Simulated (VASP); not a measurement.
# Al8H in VASP: a series of runs

Runs on Al8H. Level: PBE. Tasks: single point.

Everything below comes from runs of VASP 6.6.1. Logs are shortened: lines on timing, memory, paths and dates and some standing lists are left out, and cuts for length are marked.

### Step 1. The cell of the first run

The cell holds a slab with vacuum, 18 atoms: a = 5.714 Å, b = 8.081 Å, c = 22.244 Å, α = 90.00°, β = 90.00°, γ = 90.00°.

### Step 2. Single point, PBE

INCAR reads:

```
SYSTEM = Al8H
ALGO     = Fast           ! electronic algorithm
DIPOL    = 0.5 0.5 0.294
EDIFF    = 1E-6           ! SCF threshold, eV
ENCUT    = 520            ! plane-wave cutoff, eV
GGA      = PE             ! functional
IDIPOL   = 3            
ISIF     = 2              ! what is computed and relaxed
ISMEAR   = 0              ! smearing method
LASPH    = .TRUE.         ! aspherical terms in the spheres
LCHARG   = .FALSE.        ! write CHGCAR
LDIPOL   = .TRUE.       
LREAL    = Auto         
LWAVE    = .FALSE.        ! write WAVECAR
NBANDS   = 40             ! bands
NELM     = 100            ! most SCF steps
PREC     = Accurate       ! precision mode
SIGMA    = 0.1            ! smearing width, eV
```

KPOINTS reads:

```
k-points
0
G
  5 4 1
  0 0 0
```

POSCAR reads:

```
Al8H
1.0
    5.7143028096      0.0000000000      0.0000000000
    0.0000000000      8.0812445328      0.0000000000
    0.0000000000      0.0000000000     22.2437981863
Al H
16 2
Direct
    0.2500000000      0.2500000000      0.1798254042
    0.2500000000      0.7500000000      0.1798254042
    0.7500000000      0.2500000000      0.1798254042
    0.7500000000      0.7500000000      0.1798254042
    0.0000000000      0.0000000000      0.2440489550
    0.0000000000      0.5000000000      0.2440489550
    0.5000000000      0.0000000000      0.2440489550
    0.5000000000      0.5000000000      0.2440489550
    0.2500000000      0.2500000000      0.3102692916
    0.2500000000      0.7500000000      0.3102692916
    0.7500000000      0.2500000000      0.3102692916
    0.7500000000      0.7500000000      0.3102692916
    0.0000000000      0.0000000000      0.3706110853
    0.0000000000      0.5000000000      0.3706110853
    0.5000000000      0.0000000000      0.3706110853
    0.5000000000      0.5000000000      0.3706110853
    0.7500000000     -0.0568600539      0.4339995403
    0.7500000000      0.0568600539      0.4339995403
```

Potentials or basis: VASP PAW PBE potentials, release 64 (Al, H).

The run is started by

```
cat potpaw_PBE.64/Al/POTCAR potpaw_PBE.64/H/POTCAR > POTCAR
mpirun -np 1 vasp_std > vasp.out
```

OUTCAR:

```text
SYSTEM = Al8H
   EDIFF = 1E-6
   ENCUT = 520
   GGA = PE
   ISIF = 2
   ISMEAR = 0
   LASPH = .TRUE.
   LREAL = Auto
   NELM = 100
   PREC = Accurate

 ion  position               nearest neighbor table
   1  0.250  0.250  0.180-   3 2.86   3 2.86   6 2.86   7 2.86   8 2.86   5 2.86   9 2.90
   2  0.250  0.750  0.180-   4 2.86   4 2.86   6 2.86   7 2.86   8 2.86   5 2.86  10 2.90
   3  0.750  0.250  0.180-   1 2.86   1 2.86   6 2.86   7 2.86   8 2.86   5 2.86  11 2.90
   4  0.750  0.750  0.180-   2 2.86   2 2.86   6 2.86   7 2.86   8 2.86   5 2.86  12 2.90
   5  0.000  0.000  0.244-  13 2.82   7 2.86   7 2.86   4 2.86   1 2.86   2 2.86   3 2.86  11 2.88
                            12 2.88   9 2.88  10 2.88
   6  0.000  0.500  0.244-  14 2.82   8 2.86   8 2.86   4 2.86   1 2.86   2 2.86   3 2.86  11 2.88
                            12 2.88   9 2.88  10 2.88
   7  0.500  0.000  0.244-  15 2.82   5 2.86   5 2.86   4 2.86   1 2.86   2 2.86   3 2.86  11 2.88
                            12 2.88   9 2.88  10 2.88
   8  0.500  0.500  0.244-  16 2.82   6 2.86   6 2.86   4 2.86   1 2.86   2 2.86   3 2.86  11 2.88
                            12 2.88   9 2.88  10 2.88
   9  0.250  0.250  0.310-  13 2.81  14 2.81  15 2.81  16 2.81  11 2.86  11 2.86   7 2.88   8 2.88
                             5 2.88   6 2.88   1 2.90
  10  0.250  0.750  0.310-  13 2.81  14 2.81  15 2.81  16 2.81  12 2.86  12 2.86   7 2.88   8 2.88
                             5 2.88   6 2.88   2 2.90
  11  0.750  0.250  0.310-  13 2.81  14 2.81  15 2.81  16 2.81   9 2.86   9 2.86   7 2.88   8 2.88
                             5 2.88   6 2.88   3 2.90
  12  0.750  0.750  0.310-  13 2.81  14 2.81  15 2.81  16 2.81  10 2.86  10 2.86   7 2.88   8 2.88
                             5 2.88   6 2.88   4 2.90
  13  0.000  0.000  0.371-  17 2.06  18 2.06  11 2.81  12 2.81   9 2.81  10 2.81   5 2.82  15 2.86
                            15 2.86
  14  0.000  0.500  0.371-   9 2.81  10 2.81  11 2.81  12 2.81   6 2.82  16 2.86  16 2.86
  15  0.500  0.000  0.371-  17 2.06  18 2.06  11 2.81  12 2.81   9 2.81  10 2.81   7 2.82  13 2.86
                            13 2.86
  16  0.500  0.500  0.371-   9 2.81  10 2.81  11 2.81  12 2.81   8 2.82  14 2.86  14 2.86
  17  0.750  0.943  0.434-  13 2.06  15 2.06
  18  0.750  0.057  0.434-  13 2.06  15 2.06

  LATTYP: Found a simple orthorhombic cell.
 ALAT       =     5.7143028096
 B/A-ratio  =     1.4142135624
 C/A-ratio  =     3.8926530370

  Lattice vectors:

 A1 = (   5.7143028096,   0.0000000000,   0.0000000000)
 A2 = (   0.0000000000,   8.0812445328,   0.0000000000)
 A3 = (   0.0000000000,   0.0000000000,  22.2437981863)

Analysis of symmetry for initial positions (statically):
=====================================================================
 Subroutine PRICEL returns:
 Original cell was already a primitive cell.

 Routine SETGRP: Setting up the symmetry group for a
 simple orthorhombic supercell.

 Subroutine GETGRP returns: Found  4 space group operations
 (whereof  2 operations were pure point group operations)
 out of a pool of  8 trial point group operations.

The static configuration has the point symmetry C_1h.
 The point group associated with its full space group is C_2v.

Analysis of symmetry for dynamics (positions and initial velocities):
=====================================================================
 Subroutine PRICEL returns:
 Original cell was already a primitive cell.

 Routine SETGRP: Setting up the symmetry group for a
 simple orthorhombic supercell.

 Subroutine GETGRP returns: Found  4 space group operations
 (whereof  2 operations were pure point group operations)
 out of a pool of  8 trial point group operations.

The dynamic configuration has the point symmetry C_1h.
 The point group associated with its full space group is C_2v.

 Subroutine INISYM returns: Found  4 space group operations
 (whereof  2 operations are pure point group operations),
 and found     1 'primitive' translations

----------------------------------------------------------------------------------------

                                     Primitive cell

  volume of cell :    1027.1892

  direct lattice vectors                    reciprocal lattice vectors
     5.714302810  0.000000000  0.000000000     0.174999476  0.000000000  0.000000000
     0.000000000  8.081244533  0.000000000     0.000000000  0.123743317  0.000000000
     0.000000000  0.000000000 22.243798186     0.000000000  0.000000000  0.044956351

  length of vectors
     5.714302810  8.081244533 22.243798186     0.174999476  0.123743317  0.044956351

  position of ions in fractional coordinates (direct lattice)
     0.250000000  0.250000000  0.179825404
     0.250000000  0.750000000  0.179825404
     0.750000000  0.250000000  0.179825404
     0.750000000  0.750000000  0.179825404
     0.000000000  0.000000000  0.244048955
     0.000000000  0.500000000  0.244048955
[... 10 lines left out ...]
     0.750000000  0.943139946  0.433999540
     0.750000000  0.056860054  0.433999540

  ion indices of the primitive-cell ions
   primitive index   ion index
                 1           1
                 2           2
                 3           3
                 4           4
                 5           5
                 6           6
[... 10 lines left out ...]
                17          17
                18          18

----------------------------------------------------------------------------------------

 KPOINTS: k-points

Automatic generation of k-mesh.
 Grid dimensions read from file:
 generate k-points for:    5    4    1

 Generating k-lattice:

  Cartesian coordinates                     Fractional coordinates (reciprocal lattice)
     0.034999895  0.000000000  0.000000000     0.200000000  0.000000000  0.000000000
     0.000000000  0.030935829  0.000000000     0.000000000  0.250000000  0.000000000
     0.000000000  0.000000000  0.044956351     0.000000000  0.000000000  1.000000000

  Length of vectors
     0.034999895  0.030935829  0.044956351

  Shift w.r.t. Gamma in fractional coordinates (k-lattice)
     0.000000000  0.000000000  0.000000000

 Subroutine IBZKPT returns following result:
 ===========================================

 Found      9 irreducible k-points:

 Following reciprocal coordinates:
            Coordinates               Weight
  0.000000  0.000000  0.000000      1.000000
  0.200000  0.000000  0.000000      2.000000
  0.400000  0.000000  0.000000      2.000000
  0.000000  0.250000  0.000000      2.000000
  0.200000  0.250000  0.000000      4.000000
  0.400000  0.250000  0.000000      4.000000
  0.000000  0.500000  0.000000      1.000000
  0.200000  0.500000  0.000000      2.000000
  0.400000  0.500000  0.000000      2.000000
   k-points           NKPTS =      9   k-points in BZ     NKDIM =      9   number of bands    NBANDS=     40
   number of dos      NEDOS =    301   number of ions     NIONS =     18
   total plane-waves  NPLWV = 423360
   dimension x,y,z NGX =    42 NGY =   60 NGZ =  168
   dimension x,y,z NGXF=    84 NGYF=  120 NGZF=  336
   ions per type =              16   2
   NGX,Y,Z   is equivalent  to a cutoff of  12.22, 12.34, 12.56 a.u.
   NGXF,Y,Z  is equivalent  to a cutoff of  24.44, 24.69, 25.11 a.u.
 SYSTEM =  Al8H
   PREC   = accura    normal or accurate (medium, high low for compatibility)
   ISTART =      0    job   : 0-new  1-cont  2-samecut
   ICHARG =      2    charge: 1-file 2-atom 10-const
   ISPIN  =      1    spin polarized calculation?
   LNONCOLLINEAR =      F non collinear calculations
   LSORBIT =      F    spin-orbit coupling
   LASPH  =      T    aspherical Exc in radial PAW
   ENCUT  =  520.0 eV  38.22 Ry    6.18 a.u.  10.62 15.03 41.36*2*pi/ulx,y,z
   NELM   =    100;   NELMIN=  2; NELMDL= -5     # of ELM steps
   EDIFF  = 0.1E-05   stopping-criterion for ELM
   LREAL  =      T    real-space projection
   EDIFFG = 0.1E-04   stopping-criterion for IOM
   NSW    =      0    number of steps for IOM
   IBRION =     -1    ionic relax: 0-MD 1-quasi-New 2-CG
   NFREE  =      0    steps in history (QN), initial steepest desc. (CG)
   ISIF   =      2    stress and relaxation
   ISYM   =      2    0-nonsym 1-usesym 2-fastsym
   POTIM  = 0.5000    time-step for ionic-motion
   TEBEG  =    0.0;   TEEND  =   0.0 temperature during run
   PSTRESS=    0.0 pullay stress
   NELECT =      50.0000    total number of electrons
   NUPDOWN=      -1.0000    fix difference up-down
   EMIN   =  10.00;   EMAX   =-10.00  energy-range for DOS
   EFERMI =   0.00;   METHOD = LEGACY
   ISMEAR =     0;   SIGMA  =   0.10  broadening in eV -4-tet -1-fermi 0-gaus
   EFERMI_NEDOS =   21; number of points for ismear=-14 and -15
   IALGO  =     68    algorithm
   IMIX   =      4    mixing-type and parameters
     AMIX     =   0.40;   BMIX     =  1.00
     AMIX_MAG =   1.60;   BMIX_MAG =  1.00
  volume/ion in A,a.u.               =      57.07       385.10
  Fermi-wavevector in a.u.,A,eV,Ry     =   0.597743  1.129571  4.861321  0.357297
  Thomas-Fermi vector in A             =   1.648585
   LORBIT       =      0    0 simple, 1 ext, 2 COOP (PROOUT), +10 PAW based schemes
   GGA     = PE    functional components
   LHFCALC =     F    Hartree Fock is set to
   AEXX    =    0.0000 exact exchange contribution
   IVDW    =     0    specifies the selected vdW correction
   LEPSILON=     F    determine dielectric tensor
   LRPA    =     F    only Hartree local field effects (RPA)
 non-spin polarized calculation
 RMM-DIIS sequential band-by-band and
 Gauss-broadening in eV      SIGMA  =   0.10
  energy-cutoff  :      520.00
  volume of cell :     1027.19
 maximum number of plane-waves:     27706
   NGX = 21   NGY = 31   NGZ = 83

 number of electron      49.9999997 magnetization

 dipolmoment           0.000000      0.000000     -0.073833 electrons x Angstroem

 Free energy of the ion-electron system (eV)
  ---------------------------------------------------
  ext. energy  EPLUGINS =         0.00000000
  ---------------------------------------------------
  free energy    TOTEN  =       -59.79538966 eV

  energy without entropy =      -59.74359949  energy(sigma->0) =      -59.76949457

 E-fermi :  -0.8002     XC(G=0):  -3.6260

 val. band max:       -0.8241064432   @ k =   0.0000   0.2500   0.0000
 cond. band min:      -0.7962222377   @ k =   0.2000   0.5000   0.0000
 fundamental gap:      0.0278842055
 Fermi energy:        -0.8002120812

 k-point     1 :       0.0000    0.0000    0.0000
  band No.  band energies     occupation
      1     -11.1821      2.00000
      2     -10.3706      2.00000
      3      -8.7597      2.00000
      4      -8.7479      2.00000
      5      -8.2448      2.00000
      6      -6.5947      2.00000
[... 29 lines left out ...]
     36       1.2996      0.00000
     37       1.3369      0.00000

 k-point     2 :       0.2000    0.0000    0.0000
  band No.  band energies     occupation
      1     -11.0394      2.00000
      2     -10.3077      2.00000
      3      -8.5860      2.00000
      4      -8.5702      2.00000
      5      -8.2088      2.00000
      6      -8.0097      2.00000
[... 272 lines left out ...]
 k-point     9 :       0.4000    0.5000    0.0000
  band No.  band energies     occupation
      1     -10.6617      2.00000
      2      -9.7327      2.00000
      3      -9.5114      2.00000
      4      -8.8399      2.00000
      5      -8.7206      2.00000
      6      -7.3450      2.00000
[... 29 lines left out ...]
     36       1.7827      0.00000
     37       2.0550      0.00000
 [bands above 37 left out]

------------------------ aborting loop because EDIFF is reached ----------------------------------------

 vacuum level on the upper side and lower side of the slab       (xc-potential included)        -0.219         0.077

  FORCE on cell =-STRESS in cart. coord.  units (eV):
  Direction    XX          YY          ZZ          XY          YZ          ZX
  --------------------------------------------------------------------------------------
  -------------------------------------------------------------------------------------
  Total       -8.8419666     -5.8104872      0.9848490      0.0000000      0.0000000      0.0000000
  in kB      -13.7914208     -9.0630148      1.5361364      0.0000000      0.0000000      0.0000000
  external PRESSURE =      -7.1060997 kB  Pullay stress =       0.0000000 kB

 VOLUME and BASIS-vectors are now :
 -----------------------------------------------------------------------------
  energy-cutoff  :      520.00
  volume of cell :     1027.19
      direct lattice vectors                 reciprocal lattice vectors
     5.714302810  0.000000000  0.000000000     0.174999476  0.000000000  0.000000000
     0.000000000  8.081244533  0.000000000     0.000000000  0.123743317  0.000000000
     0.000000000  0.000000000 22.243798186     0.000000000  0.000000000  0.044956351

 POSITION                                       TOTAL-FORCE (eV/Angst)
 -----------------------------------------------------------------------------------
      1.42858      2.02031      4.00000         0.000000      0.040480      0.161524
      1.42858      6.06093      4.00000         0.000000     -0.040480      0.161524
      4.28573      2.02031      4.00000         0.000000     -0.046774      0.221836
      4.28573      6.06093      4.00000         0.000000      0.046774      0.221836
      0.00000      0.00000      5.42858         0.262491      0.000000     -0.302949
      0.00000      4.04062      5.42858         0.125234      0.000000     -0.198514
[... 10 lines left out ...]
      4.28573      7.62174      9.65380         0.000000      1.598245      0.597314
      4.28573      0.45950      9.65380         0.000000     -1.598245      0.597314
 -----------------------------------------------------------------------------------
    total drift:                               -0.000000     -0.000000     -0.015852

  FREE ENERGIE OF THE ION-ELECTRON SYSTEM (eV)
  ---------------------------------------------------
  free  energy   TOTEN  =       -59.7953896593 eV

  energy  without entropy=      -59.7435994866  energy(sigma->0) =      -59.76949457

 vacuum level on the upper side and lower side of the slab         2.994         3.295
```

Wall time 14 min (1 thread of Oxide Virtual Turin-like, shared host); peak memory 0.85 GiB.

What came out:

| Property | Result |
| --- | --- |
| Free energy | -59.7954 eV |
| Largest force | 1.706 eV/Å |
| Band gap on the k mesh | zero (bands 25 and 26 overlap by 0.74 eV) |

Forces on the atoms (eV/Å):
```
Al   0.000  0.040  0.162
Al   0.000 -0.040  0.162
Al   0.000 -0.047  0.222
Al   0.000  0.047  0.222
Al   0.262  0.000 -0.303
Al   0.125  0.000 -0.199
Al  -0.262  0.000 -0.303
Al  -0.125  0.000 -0.199
Al   0.000 -0.016 -0.148
Al   0.000  0.016 -0.148
Al   0.000 -0.224  0.235
Al   0.000  0.224  0.235
Al   0.871  0.000 -0.576
Al   0.012  0.000  0.009
Al  -0.871  0.000 -0.576
Al  -0.012  0.000  0.009
H    0.000  1.598  0.597
H    0.000 -1.598  0.597
```

### Step 3. Single point, PBE

INCAR reads:

```
SYSTEM = Al8H
PREC     = Accurate       ! precision mode
ENCUT    = 520            ! plane-wave cutoff, eV
EDIFF    = 1E-6           ! SCF threshold, eV
ISMEAR   = 0              ! smearing method
SIGMA    = 0.1            ! smearing width, eV
LREAL    = Auto         
LASPH    = .TRUE.         ! aspherical terms in the spheres
NELM     = 100            ! most SCF steps
ALGO     = Fast           ! electronic algorithm
ISIF     = 2              ! what is computed and relaxed
LWAVE    = .FALSE.        ! write WAVECAR
LCHARG   = .FALSE.        ! write CHGCAR
LDIPOL   = .TRUE.       
IDIPOL   = 3            
DIPOL    = 0.5 0.5 0.297
GGA      = PE             ! functional
NBANDS   = 40             ! bands
```

KPOINTS reads:

```
regular mesh
0
G
  5 4 1
  0 0 0
```

Edit POSCAR of step 2 so:

```diff
@@ -24,3 +24,3 @@
     0.5000000000      0.5000000000      0.3706110853
-    0.7500000000     -0.0568600539      0.4339995403
-    0.7500000000      0.0568600539      0.4339995403
+    0.7500000000     -0.0568600539      0.4627716049
+    0.7500000000      0.0568600539      0.4627716049
```

Potentials or basis: VASP PAW PBE potentials, release 64 (Al, H).

The run is started by

```
cat potpaw_PBE.64/Al/POTCAR potpaw_PBE.64/H/POTCAR > POTCAR
mpirun -np 1 vasp_std > vasp.out
```

It took 12 min on 1 thread of Oxide Virtual Turin-like, shared host; peak memory 0.85 GiB.

It converged, with:

```yaml
Free_energy: -60.5698 eV
Largest_force: 3.303 eV/Å
Band_gap_on_the_k_mesh: zero (bands 25 and 26 overlap by 0.55 eV)
```

Forces on the atoms (eV/Å):
```
Al   0.000  0.038  0.138
Al   0.000 -0.038  0.138
Al   0.000 -0.018  0.209
Al   0.000  0.018  0.209
Al   0.089  0.000 -0.238
Al   0.058  0.000 -0.196
Al  -0.089  0.000 -0.238
Al  -0.058  0.000 -0.196
Al   0.000 -0.022 -0.102
Al   0.000  0.022 -0.102
Al   0.000 -0.112  0.102
Al   0.000  0.112  0.102
Al   0.336  0.000 -0.414
Al   0.015  0.000  0.011
Al  -0.336  0.000 -0.414
Al  -0.015  0.000  0.011
H    0.000  3.267  0.489
H    0.000 -3.267  0.489
```

Levels at points of the mesh, in eV from the Fermi level:
| k point | band 23 | band 24 | band 25 | band 26 | band 27 | band 28 |
| --- | --- | --- | --- | --- | --- | --- |
| (0.00, 0.00, 0.00) | -0.83 | -0.78 | -0.52 | -0.22 | -0.10 | 0.20 |
| (0.00, 0.50, 0.00) | -0.86 | -0.86 | -0.77 | 0.08 | 0.24 | 0.25 |

### Step 4. Single point, PBE

INCAR reads:

```
  PREC = Accurate
  ENCUT = 520
  EDIFF = 1E-7
  ISMEAR = 0
  SIGMA = 0.1
  LREAL = Auto
  LASPH = T
  NELM = 100
  ALGO = Fast
  ISIF = 2
  LWAVE = F
  LCHARG = F
  LDIPOL = T
  IDIPOL = 3
  DIPOL = 0.5 0.5 0.302
  GGA = PE
  NBANDS = 40
```

KPOINTS reads:

```
regular mesh
0
Gamma
  5 4 1
```

Edit POSCAR of step 3 so:

```diff
@@ -24,3 +24,3 @@
     0.5000000000      0.5000000000      0.3706110853
-    0.7500000000     -0.0568600539      0.4627716049
-    0.7500000000      0.0568600539      0.4627716049
+    0.7500000000     -0.0568600539      0.5054801384
+    0.7500000000      0.0568600539      0.5054801384
```

The run is started by

```
cat potpaw_PBE.64/Al/POTCAR potpaw_PBE.64/H/POTCAR > POTCAR
mpirun -np 1 vasp_std > vasp.out
```

It took 15 min on 1 thread of Oxide Virtual Turin-like, shared host; peak memory 0.87 GiB.

The run converged. Its results:

```yaml
Free_energy: -61.0550 eV
Largest_force: 3.526 eV/Å
Band_gap_on_the_k_mesh: zero (bands 25 and 26 overlap by 0.48 eV)
```

Forces in eV/Å, atoms in the order of the input:
```
Al   0.000  0.009  0.200
Al   0.000 -0.009  0.200
Al   0.000  0.000  0.214
Al   0.000  0.000  0.214
Al   0.010  0.000 -0.206
Al   0.008  0.000 -0.206
Al  -0.010  0.000 -0.206
Al  -0.008  0.000 -0.206
Al   0.000 -0.007 -0.029
Al   0.000  0.007 -0.029
Al   0.000 -0.016  0.001
Al   0.000  0.016  0.001
Al   0.034  0.000 -0.065
Al   0.004  0.000  0.004
Al  -0.034  0.000 -0.065
Al  -0.004  0.000  0.004
H    0.000  3.525  0.087
H    0.000 -3.525  0.087
```

Levels at points of the mesh, in eV from the Fermi level:
```tsv
k point	band 23	band 24	band 25	band 26	band 27	band 28
(0.00, 0.00, 0.00)	-0.83	-0.76	-0.55	-0.15	-0.15	0.21
(0.00, 0.50, 0.00)	-0.94	-0.87	-0.87	0.23	0.23	0.24
```

(Continued in part 2 of 2.)

The gap in the log of VASP goes by the Fermi energy; the results here count the filled bands.